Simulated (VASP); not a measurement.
# Ge in VASP: a series of runs, part 2 of 3

VASP 6.6.1. The steps go on from the part before.

### Step 4. Relaxation of cell and atoms, PBEsol, target pressure 5 GPa, at which the enthalpy is minimised

This run uses another cell than the first one, of 19.42 Å³/atom.

INCAR

```
ALGO = Normal
EDIFF = 1E-7
EDIFFG = -0.01
ENCUT = 620
GGA = PS
GGA_COMPAT = False
IBRION = 2
ISIF = 3
ISMEAR = -1
KPAR = 8
LASPH = True
LCHARG = False
LREAL = False
LWAVE = False
NELM = 120
NELMIN = 4
NSW = 60
PREC = Accurate
PSTRESS = 50.0
SIGMA = 0.05
```

KPOINTS

```
k-points
0
Gamma
  7 7 7
```

POSCAR

```
Ge
1.0
    0.0000000000      2.8857400000      5.1156650000
    2.6304970000      0.0000000000      5.1156650000
    2.6304970000      2.8857400000      0.0000000000
Ge
4
Direct
    0.7264900000      0.2735100000      0.7264900000
    0.2735100000      0.7264900000      0.2735100000
    0.2181330000      0.2181330000      0.7818670000
    0.7818670000      0.7818670000      0.2181330000
```

Potentials or basis: VASP PAW PBE potentials, release 64 (Ge_d).

Launch:

```bash
$ cat potpaw_PBE.64/Ge_d/POTCAR > POTCAR
$ mpirun -np 8 vasp_std > vasp.out
```

OUTCAR:

```text
EDIFF = 1E-7
   EDIFFG = -0.01
   ENCUT = 620
   GGA = PS
   IBRION = 2
   ISIF = 3
   ISMEAR = -1
   LASPH = True
   LREAL = False
   NELM = 120
   NELMIN = 4
   NSW = 60
   PREC = Accurate
   PSTRESS = 50.0

 ion  position               nearest neighbor table
   1  0.726  0.274  0.726-   2 2.61   2 2.64   2 2.64   3 2.73   4 2.73
   2  0.274  0.726  0.274-   1 2.61   1 2.64   1 2.64   3 2.73   4 2.73
   3  0.218  0.218  0.782-   4 2.71   4 2.71   1 2.73   2 2.73
   4  0.782  0.782  0.218-   3 2.71   3 2.71   1 2.73   2 2.73

  LATTYP: Found a face centered orthorhombic cell.
 ALAT       =     5.2609940000
 B/A-ratio  =     1.0970322338
 C/A-ratio  =     1.9447522654

  Lattice vectors:

 A1 = (   0.0000000000,   2.8857400000,   5.1156650000)
[... 386 lines left out ...]
  ---------------------------------------------------
  ext. energy  EPLUGINS =         0.00000000
  ---------------------------------------------------
  free energy    TOTEN  =       -19.01639326 eV

  energy without entropy =      -19.00520696  energy(sigma->0) =      -19.01080011

 E-fermi :   7.3657     XC(G=0): -11.8007

 val. band max:        7.3290257363   @ k =  -0.4286  -0.0000   0.1429
 cond. band min:       7.3950986965   @ k =  -0.4286   0.1429   0.1429
 fundamental gap:      0.0660729602
 Fermi energy:         7.3657129375

 k-point     1 :       0.0000    0.0000    0.0000
  band No.  band energies     occupation
      1     -17.3789      2.00000
      2     -17.3309      2.00000
      3     -17.2784      2.00000
      4     -17.2655      2.00000
      5     -17.2621      2.00000
      6     -17.2587      2.00000
[... 853 lines left out ...]
     32      12.1079      0.00000
     33      12.3962      0.00000

 [... further k-points ...]

------------------------ aborting loop because EDIFF is reached ----------------------------------------

  FORCE on cell =-STRESS in cart. coord.  units (eV):
  Direction    XX          YY          ZZ          XY          YZ          ZX
  --------------------------------------------------------------------------------------
  -------------------------------------------------------------------------------------
  Total        2.1578947      2.1376446      2.1661854      0.0000000      0.0000000      0.0000000
  in kB       49.7582269     49.2912866     49.9494009      0.0000000      0.0000000      0.0000000
  external PRESSURE =      -0.3336952 kB  Pullay stress =      50.0000000 kB
[... 23 lines left out ...]
  energy  without entropy=      -19.0052069573  energy(sigma->0) =      -19.01080011

  enthalpy is  TOTEN    =       -16.8480134610 eV   P V=        2.1683798003

 reached required accuracy - stopping structural energy minimisation
```

OSZICAR:

```text
N       E                     dE             d eps       ncg     rms          rms(c)
DAV:   1     0.483006014850E+03    0.48301E+03   -0.31422E+04  4904   0.534E+03
DAV:   2     0.614508521892E+02   -0.42156E+03   -0.41574E+03  4224   0.880E+02
DAV:   3    -0.150041287389E+02   -0.76455E+02   -0.75666E+02  4720   0.221E+02
[... 187 lines left out ...]
DAV:   2    -0.190164672319E+02    0.59613E-04   -0.11541E-03  6157   0.496E-01    0.538E-02
DAV:   3    -0.190163905013E+02    0.76731E-04   -0.20758E-04  5494   0.377E-01    0.787E-03
DAV:   4    -0.190163932924E+02   -0.27911E-05   -0.53673E-05  5159   0.216E-01    0.541E-03
DAV:   5    -0.190163931552E+02    0.13722E-06   -0.91343E-06  5402   0.660E-02    0.291E-03
DAV:   6    -0.190163933134E+02   -0.15828E-06   -0.20609E-06  4674   0.434E-02    0.914E-04
DAV:   7    -0.190163932613E+02    0.52160E-07   -0.33597E-07  3417   0.194E-02
  18 F= -.16848013E+02 E0= -.16842420E+02  d E =-.789022E-04
```

CONTCAR:

```text
Ge
   1.00000000000000
     0.0000000000000001    2.8044005360024755    4.8435267216483391
     2.5576681408546058    0.0000000000000000    4.8435267216483391
     2.5576681408546058    2.8044005360024755    0.0000000000000000
  Ge
     4
Direct
     0.7282412978059734    0.2717587021940267    0.7282412978059734
     0.2717587021940267    0.7282412978059734    0.2717587021940267
     0.2259739969732479    0.2259739969732479    0.7740260030267521
     0.7740260030267521    0.7740260030267521    0.2259739969732479

  0.00000000E+00  0.00000000E+00  0.00000000E+00
  0.00000000E+00  0.00000000E+00  0.00000000E+00
  0.00000000E+00  0.00000000E+00  0.00000000E+00
  0.00000000E+00  0.00000000E+00  0.00000000E+00
```

Wall time 6.3 min (8 MPI ranks of Intel Xeon Platinum 8488C (Sapphire Rapids), shared host); peak memory 0.41 GiB.

Results:

```yaml
Free_energy: -19.0164 eV
Relaxed_volume: 17.37 Å³/atom
Relaxed_cell: a = 5.597 Å, b = 5.477 Å, c = 3.796 Å, α = 71.66°, β = 68.27°, γ = 40.07°
Space_group_after_relaxing_to_0.1_Å: Fmmm (No. 69)
Energy_change_on_relaxing_the_run_minimises_the_enthalpy: +2.4 meV/atom
Ionic_steps: 18
Pressure_after_relaxing: 5.0 GPa
Largest_force_after_relaxing: 0.010 eV/Å
Band_gap_on_the_k_mesh: zero (bands 28 and 29 overlap by 3.09 eV)
```

Forces in eV/Å, atoms in the order of the input:
```
Ge   0.000 -0.009  0.000
Ge   0.000  0.009  0.000
Ge   0.000  0.000  0.010
Ge   0.000  0.000 -0.010
```

The path:
```csv
step,energy change (eV),largest force (eV/Å),pressure (GPa),volume (Å³)
1,0.0000,0.0423,-3.41,77.67
2,0.1577,0.1680,10.14,66.76
3,0.0153,0.1217,4.97,69.83
4,0.0201,0.1237,5.22,69.67
5,0.0191,0.1311,5.26,69.61
6,0.0195,0.1540,5.37,69.42
7,0.0222,0.1469,5.42,69.33
8,0.0133,0.1075,5.11,69.55
9,0.0042,0.0645,4.66,69.81
10,0.0073,0.0571,4.82,69.63
11,0.0130,0.0652,5.12,69.42
12,0.0099,0.0474,5.00,69.49
13,0.0076,0.0319,4.88,69.56
14,0.0101,0.0198,5.02,69.47
15,0.0115,0.0209,5.10,69.43
16,0.0089,0.0172,4.95,69.51
17,0.0089,0.0171,4.93,69.51
18,0.0097,0.0099,4.97,69.48
```

Final structure:
```
Ge
1.0
     0.00000    2.80440    4.84353
     2.55767    0.00000    4.84353
     2.55767    2.80440    0.00000
Ge
4
Direct
  0.72824 0.27176 0.72824
  0.27176 0.72824 0.27176
  0.22597 0.22597 0.77403
  0.77403 0.77403 0.22597
```

Caveat: the cell is relaxed towards a set pressure, so the run minimises the enthalpy, not the energy; the PAW data sets were made with another functional, which shifts forces and pressure a little.

(Continued in part 3 of 3.)

The gap in the log of VASP goes by the Fermi energy; the results here count the filled bands.